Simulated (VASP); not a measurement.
# Mg2O3 (Pn-3m) in VASP: single point with PBE

Aim: the single point of Mg2O3 with PBE.

Program: VASP 6.6.1. These are calculated values, not measurements. Logs are shortened: lines on timing, memory, paths and dates and some standing lists are left out, and cuts for length are marked.

### Step 1. The cell of the first run

The structure is cubic, space group Pn-3m (No. 224). Conventional cell: a = 4.874 Å, b = 4.874 Å, c = 4.874 Å, α = 90.00°, β = 90.00°, γ = 90.00°. Mg (site symmetry -3m) has 6 O at 2.11 Å within 2.8 Å. O (site symmetry -42m) has 4 Mg at 2.11 Å and 4 O at 2.44 Å within 2.8 Å.

### Step 2. Single point, PBE

Contents of INCAR:

```
ALGO = Normal ; EDIFF = 1E-6
ENCUT = 520 ; GGA = PE
ISIF = 2 ; ISMEAR = -1
KPAR = 4 ; LASPH = True
LCHARG = True ; LREAL = False
LVHAR = True ; LWAVE = False
NBANDS = 33 ; NELM = 100
PREC = Accurate ; SIGMA = 0.06122561905347299
```

Contents of KPOINTS:

```
k-points
0
Gamma
  23 23 23
```

Contents of POSCAR:

```
Mg2O3
1.0
    4.8743932040      0.0000000000      0.0000000000
    0.0000000000      4.8743932040      0.0000000000
    0.0000000000      0.0000000000      4.8743932040
Mg O
4 6
Direct
    0.2500000000      0.2500000000      0.2500000000
    0.7500000000      0.7500000000      0.2500000000
    0.7500000000      0.2500000000      0.7500000000
    0.2500000000      0.7500000000      0.7500000000
    0.5000000000      0.0000000000      0.0000000000
    0.0000000000      0.5000000000      0.0000000000
    0.0000000000      0.0000000000      0.5000000000
    0.5000000000      0.5000000000      0.0000000000
    0.5000000000      0.0000000000      0.5000000000
    0.0000000000      0.5000000000      0.5000000000
```

Potentials or basis: VASP PAW PBE potentials, release 64 (Mg, O).

Command:

```sh
$ cat potpaw_PBE.64/Mg/POTCAR potpaw_PBE.64/O/POTCAR > POTCAR
$ mpirun -np 4 vasp_std > vasp.out
```

OUTCAR:

```text
EDIFF = 1E-6
   ENCUT = 520
   GGA = PE
   ISIF = 2
   ISMEAR = -1
   LASPH = True
   LREAL = False
   NELM = 100
   PREC = Accurate

 ion  position               nearest neighbor table
   1  0.250  0.250  0.250-   5 2.11   6 2.11   7 2.11   8 2.11   9 2.11  10 2.11   2 3.45   3 3.45
                             4 3.45   3 3.45   4 3.45   2 3.45   4 3.45   4 3.45   2 3.45   3 3.45
   2  0.750  0.750  0.250-   5 2.11   6 2.11   7 2.11   8 2.11   9 2.11  10 2.11   1 3.45   3 3.45
                             4 3.45   3 3.45   4 3.45   1 3.45   3 3.45   3 3.45   1 3.45   4 3.45
   3  0.750  0.250  0.750-   5 2.11   6 2.11   7 2.11   8 2.11   9 2.11  10 2.11   1 3.45   2 3.45
                             4 3.45   1 3.45   2 3.45   2 3.45   4 3.45   2 3.45   1 3.45   4 3.45
   4  0.250  0.750  0.750-   5 2.11   6 2.11   7 2.11   8 2.11   9 2.11  10 2.11   1 3.45   2 3.45
                             3 3.45   1 3.45   2 3.45   1 3.45   3 3.45   1 3.45   2 3.45   3 3.45
   5  0.500  0.000  0.000-   1 2.11   2 2.11   3 2.11   4 2.11
   6  0.000  0.500  0.000-   1 2.11   2 2.11   3 2.11   4 2.11
   7  0.000  0.000  0.500-   1 2.11   2 2.11   3 2.11   4 2.11
   8  0.500  0.500  0.000-   1 2.11   2 2.11   3 2.11   4 2.11
   9  0.500  0.000  0.500-   1 2.11   2 2.11   3 2.11   4 2.11
  10  0.000  0.500  0.500-   1 2.11   2 2.11   3 2.11   4 2.11

  LATTYP: Found a simple cubic cell.
 ALAT       =     4.8743932040

  Lattice vectors:

 A1 = (   4.8743932040,   0.0000000000,   0.0000000000)
 A2 = (   0.0000000000,   4.8743932040,   0.0000000000)
 A3 = (   0.0000000000,   0.0000000000,   4.8743932040)

Analysis of symmetry for initial positions (statically):
=====================================================================
 Subroutine PRICEL returns:
 Original cell was already a primitive cell.

 Routine SETGRP: Setting up the symmetry group for a
 simple cubic supercell.

 Subroutine GETGRP returns: Found 48 space group operations
 (whereof 24 operations were pure point group operations)
 out of a pool of 48 trial point group operations.

The static configuration has the point symmetry T_d .
 The point group associated with its full space group is O_h .

Analysis of symmetry for dynamics (positions and initial velocities):
=====================================================================
 Subroutine PRICEL returns:
 Original cell was already a primitive cell.

 Routine SETGRP: Setting up the symmetry group for a
 simple cubic supercell.

 Subroutine GETGRP returns: Found 48 space group operations
 (whereof 24 operations were pure point group operations)
 out of a pool of 48 trial point group operations.

The dynamic configuration has the point symmetry T_d .
 The point group associated with its full space group is O_h .

 Subroutine INISYM returns: Found 48 space group operations
 (whereof 24 operations are pure point group operations),
 and found     1 'primitive' translations

----------------------------------------------------------------------------------------

                                     Primitive cell

  volume of cell :     115.8142

  direct lattice vectors                    reciprocal lattice vectors
     4.874393204  0.000000000  0.000000000     0.205153741  0.000000000  0.000000000
     0.000000000  4.874393204  0.000000000     0.000000000  0.205153741  0.000000000
     0.000000000  0.000000000  4.874393204     0.000000000  0.000000000  0.205153741

  length of vectors
     4.874393204  4.874393204  4.874393204     0.205153741  0.205153741  0.205153741

  position of ions in fractional coordinates (direct lattice)
     0.250000000  0.250000000  0.250000000
     0.750000000  0.750000000  0.250000000
     0.750000000  0.250000000  0.750000000
     0.250000000  0.750000000  0.750000000
     0.500000000  0.000000000  0.000000000
     0.000000000  0.500000000  0.000000000
     0.000000000  0.000000000  0.500000000
     0.500000000  0.500000000  0.000000000
     0.500000000  0.000000000  0.500000000
     0.000000000  0.500000000  0.500000000

  ion indices of the primitive-cell ions
   primitive index   ion index
                 1           1
                 2           2
                 3           3
                 4           4
                 5           5
                 6           6
                 7           7
                 8           8
                 9           9
                10          10

----------------------------------------------------------------------------------------

 KPOINTS: k-points

Automatic generation of k-mesh.
 Grid dimensions read from file:
 generate k-points for:   23   23   23

 Generating k-lattice:

  Cartesian coordinates                     Fractional coordinates (reciprocal lattice)
     0.008919728  0.000000000  0.000000000     0.043478261  0.000000000  0.000000000
     0.000000000  0.008919728  0.000000000     0.000000000  0.043478261  0.000000000
     0.000000000  0.000000000  0.008919728     0.000000000  0.000000000  0.043478261

  Length of vectors
     0.008919728  0.008919728  0.008919728

  Shift w.r.t. Gamma in fractional coordinates (k-lattice)
     0.000000000  0.000000000  0.000000000

 Subroutine IBZKPT returns following result:
 ===========================================

 Found    364 irreducible k-points:

 Following reciprocal coordinates:
            Coordinates               Weight
  0.000000  0.000000  0.000000      1.000000
  0.043478  0.000000  0.000000      6.000000
  0.086957  0.000000  0.000000      6.000000
  0.130435  0.000000  0.000000      6.000000
  0.173913  0.000000  0.000000      6.000000
  0.217391  0.000000  0.000000      6.000000
[... 16 lines left out ...]
  0.478261  0.043478  0.000000     24.000000
  0.086957  0.086957  0.000000     12.000000
 [... further k-points ...]
   k-points           NKPTS =    364   k-points in BZ     NKDIM =    364   number of bands    NBANDS=     33
   number of dos      NEDOS =    301   number of ions     NIONS =     10
   total plane-waves  NPLWV =  46656
   dimension x,y,z NGX =    36 NGY =   36 NGZ =   36
   dimension x,y,z NGXF=    72 NGYF=   72 NGZF=   72
   ions per type =               4   6
   NGX,Y,Z   is equivalent  to a cutoff of  12.28, 12.28, 12.28 a.u.
   NGXF,Y,Z  is equivalent  to a cutoff of  24.56, 24.56, 24.56 a.u.
 SYSTEM =  unknown system
   PREC   = accura    normal or accurate (medium, high low for compatibility)
   ISTART =      0    job   : 0-new  1-cont  2-samecut
   ICHARG =      2    charge: 1-file 2-atom 10-const
   ISPIN  =      1    spin polarized calculation?
   LNONCOLLINEAR =      F non collinear calculations
   LSORBIT =      F    spin-orbit coupling
   LASPH  =      T    aspherical Exc in radial PAW
   ENCUT  =  520.0 eV  38.22 Ry    6.18 a.u.   9.06  9.06  9.06*2*pi/ulx,y,z
   NELM   =    100;   NELMIN=  2; NELMDL= -5     # of ELM steps
   EDIFF  = 0.1E-05   stopping-criterion for ELM
   LREAL  =      F    real-space projection
   EDIFFG = 0.1E-04   stopping-criterion for IOM
   NSW    =      0    number of steps for IOM
   IBRION =     -1    ionic relax: 0-MD 1-quasi-New 2-CG
   NFREE  =      0    steps in history (QN), initial steepest desc. (CG)
   ISIF   =      2    stress and relaxation
   ISYM   =      2    0-nonsym 1-usesym 2-fastsym
   POTIM  = 0.5000    time-step for ionic-motion
   TEBEG  =    0.0;   TEEND  =   0.0 temperature during run
   PSTRESS=    0.0 pullay stress
   NELECT =      44.0000    total number of electrons
   NUPDOWN=      -1.0000    fix difference up-down
   EMIN   =  10.00;   EMAX   =-10.00  energy-range for DOS
   EFERMI =   0.00;   METHOD = LEGACY
   ISMEAR =    -1;   SIGMA  =   0.06  broadening in eV -4-tet -1-fermi 0-gaus
   EFERMI_NEDOS =   21; number of points for ismear=-14 and -15
   IALGO  =     38    algorithm
   IMIX   =      4    mixing-type and parameters
     AMIX     =   0.40;   BMIX     =  1.00
     AMIX_MAG =   1.60;   BMIX_MAG =  1.00
  volume/ion in A,a.u.               =      11.58        78.16
  Fermi-wavevector in a.u.,A,eV,Ry     =   1.185692  2.240633 19.127956  1.405865
  Thomas-Fermi vector in A             =   2.321880
   LORBIT       =      0    0 simple, 1 ext, 2 COOP (PROOUT), +10 PAW based schemes
   GGA     = PE    functional components
   LHFCALC =     F    Hartree Fock is set to
   AEXX    =    0.0000 exact exchange contribution
   IVDW    =     0    specifies the selected vdW correction
   LEPSILON=     F    determine dielectric tensor
   LRPA    =     F    only Hartree local field effects (RPA)
 non-spin polarized calculation
  energy-cutoff  :      520.00
  volume of cell :      115.81
 maximum number of plane-waves:      3140
   NGX = 19   NGY = 19   NGZ = 19

 number of electron      43.9999958 magnetization

 Free energy of the ion-electron system (eV)
  ---------------------------------------------------
  ext. energy  EPLUGINS =         0.00000000
  ---------------------------------------------------
  free energy    TOTEN  =       -52.22322199 eV

  energy without entropy =      -52.14815258  energy(sigma->0) =      -52.18568729

 E-fermi :   1.8189     XC(G=0):  -9.8060

 val. band max:        1.8188551577   @ k =   0.1739   0.1739   0.0435
 cond. band min:       1.8191189800   @ k =   0.2174   0.1739   0.0870
 fundamental gap:      0.0002638223
 Fermi energy:         1.8188793982

 k-point     1 :       0.0000    0.0000    0.0000
  band No.  band energies     occupation
      1     -16.2957      2.00000
      2     -15.3372      2.00000
      3     -15.3372      2.00000
      4     -14.2112      2.00000
      5     -14.2112      2.00000
      6     -13.7685      2.00000
[... 25 lines left out ...]
     32      12.8063      0.00000
     33      14.4632      0.00000

 k-point     2 :       0.0435    0.0000    0.0000
  band No.  band energies     occupation
      1     -16.2912      2.00000
      2     -15.3412      2.00000
      3     -15.3327      2.00000
      4     -14.2173      2.00000
      5     -14.2100      2.00000
      6     -13.7724      2.00000
[... 25 lines left out ...]
     32      12.7994      0.00000
     33      14.3277      0.00000

 k-point     3 :       0.0870    0.0000    0.0000
  band No.  band energies     occupation
      1     -16.2779      2.00000
      2     -15.3530      2.00000
      3     -15.3193      2.00000
      4     -14.2359      2.00000
      5     -14.2068      2.00000
      6     -13.7843      2.00000
[... 25 lines left out ...]
     32      12.7798      0.00000
     33      14.0638      0.00000

 k-point     4 :       0.1304    0.0000    0.0000
  band No.  band energies     occupation
      1     -16.2560      2.00000
      2     -15.3729      2.00000
      3     -15.2972      2.00000
      4     -14.2663      2.00000
      5     -14.2014      2.00000
      6     -13.8027      2.00000
[... 25 lines left out ...]
     32      12.7500      0.00000
     33      13.7563      0.00000

 k-point     5 :       0.1739    0.0000    0.0000
  band No.  band energies     occupation
      1     -16.2256      2.00000
      2     -15.4007      2.00000
      3     -15.2664      2.00000
      4     -14.3076      2.00000
      5     -14.1938      2.00000
      6     -13.8270      2.00000
[... 604 lines left out ...]
 k-point    22 :       0.4348    0.0435    0.0000
  band No.  band energies     occupation
      1     -15.9029      2.00000
      2     -15.7033      2.00000
      3     -14.9346      2.00000
      4     -14.7079      2.00000
      5     -14.1041      2.00000
      6     -14.0231      2.00000
[... 25 lines left out ...]
     32      12.5125      0.00000
     33      12.6229      0.00000

 k-point    23 :       0.4783    0.0435    0.0000
  band No.  band energies     occupation
      1     -15.8363      2.00000
      2     -15.7693      2.00000
      3     -14.8610      2.00000
      4     -14.7850      2.00000
      5     -14.0795      2.00000
      6     -14.0525      2.00000
[... 25 lines left out ...]
     32      12.4971      0.00000
     33      12.7997      0.00000

 k-point    24 :       0.0870    0.0870    0.0000
  band No.  band energies     occupation
      1     -16.2602      2.00000
      2     -15.3516      2.00000
      3     -15.3183      2.00000
      4     -14.2464      2.00000
      5     -14.2170      2.00000
      6     -13.7999      2.00000
[... 25 lines left out ...]
     32      12.7449      0.00000
     33      13.9798      0.00000

 [... further k-points ...]

------------------------ aborting loop because EDIFF is reached ----------------------------------------

  FORCE on cell =-STRESS in cart. coord.  units (eV):
  Direction    XX          YY          ZZ          XY          YZ          ZX
  --------------------------------------------------------------------------------------
  -------------------------------------------------------------------------------------
  Total       -1.9747813     -1.9747813     -1.9747813      0.0000000     -0.0000000     -0.0000000
  in kB      -27.3191958    -27.3191958    -27.3191958      0.0000000     -0.0000000     -0.0000000
  external PRESSURE =     -27.3191958 kB  Pullay stress =       0.0000000 kB

 VOLUME and BASIS-vectors are now :
 -----------------------------------------------------------------------------
  energy-cutoff  :      520.00
  volume of cell :      115.81
      direct lattice vectors                 reciprocal lattice vectors
     4.874393204  0.000000000  0.000000000     0.205153741  0.000000000  0.000000000
     0.000000000  4.874393204  0.000000000     0.000000000  0.205153741  0.000000000
     0.000000000  0.000000000  4.874393204     0.000000000  0.000000000  0.205153741

 POSITION                                       TOTAL-FORCE (eV/Angst)
 -----------------------------------------------------------------------------------
      1.21860      1.21860      1.21860         0.000000      0.000000      0.000000
      3.65579      3.65579      1.21860        -0.000000     -0.000000      0.000000
      3.65579      1.21860      3.65579        -0.000000      0.000000      0.000000
      1.21860      3.65579      3.65579        -0.000000      0.000000     -0.000000
      2.43720      0.00000      0.00000         0.000000     -0.000000     -0.000000
      0.00000      2.43720      0.00000         0.000000     -0.000000     -0.000000
      0.00000      0.00000      2.43720        -0.000000     -0.000000     -0.000000
      2.43720      2.43720      0.00000         0.000000      0.000000     -0.000000
      2.43720      0.00000      2.43720         0.000000     -0.000000      0.000000
      0.00000      2.43720      2.43720         0.000000     -0.000000      0.000000
 -----------------------------------------------------------------------------------
    total drift:                               -0.000000      0.000000     -0.000000

  FREE ENERGIE OF THE ION-ELECTRON SYSTEM (eV)
  ---------------------------------------------------
  free  energy   TOTEN  =       -52.2232219917 eV

  energy  without entropy=      -52.1481525842  energy(sigma->0) =      -52.18568729
```

It took 6 min on 4 MPI ranks of Oxide Virtual Turin-like, shared host; peak memory 0.95 GiB.

Results:

| Item | Value |
| --- | --- |
| Free energy | -52.2232 eV |
| Pressure | -2.7 GPa |
| Band gap on the k mesh | zero (bands 22 and 23 overlap by 2.18 eV) |
